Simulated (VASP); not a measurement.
## BaF2: single point with PBE

BaF2:

```xyz
3
Lattice="0.0000 2.9733 2.9733 2.9733 0.0000 2.9733 2.9733 2.9733 0.0000" Properties=species:S:1:pos:R:3 pbc="T T T"
Ba    0.0000    0.0000    0.0000
F     1.4866    1.4866    1.4866
F     4.4599    4.4599    4.4599
```

This cell differs from its parent crystal: strain -4.0%.

| Property | Result |
| --- | --- |
| Program | VASP 6.6.1 |
| Task | single point |
| Functional | PBE |
| Potentials or basis | VASP PAW PBE potentials, release 64 (Ba_sv, F) |
| Cutoff | 600 eV |
| k mesh | 4 × 4 × 4 |
| Occupations | gaussian, width 0.01 eV |
| Spin | no spin polarisation |

| Item | Value |
| --- | --- |
| Pressure | 13.2 GPa |
| Band gap on the k mesh | 7.29 eV (least direct gap 7.47 eV) |

Levels at points of the mesh, in eV from the valence-band top:
```csv
k point,band 9,band 10,band 11,band 12,band 13,band 14,band 15,band 16
"(0.00, 0.00, 0.00)",-1.96,-0.18,-0.18,-0.18,7.29,9.59,9.59,12.39
"(0.50, 0.00, 0.00)",-0.86,-0.38,-0.18,-0.18,9.64,9.64,9.85,10.24
"(0.50, 0.50, 0.00)",-0.58,-0.30,-0.24,-0.24,7.42,9.61,11.39,12.94
```

Wall time 17 s on 1 thread of Intel(R) Xeon(R) 6975P-C (Granite Rapids), on a shared host, peak memory 0.2 GiB.

Caveat: the k points lie up to 0.46 Å⁻¹ apart; the cell differs from its parent crystal (strain -4.0%); spin-orbit coupling is left out, which moves the levels of the heavy elements. A k mesh can miss the band edges.
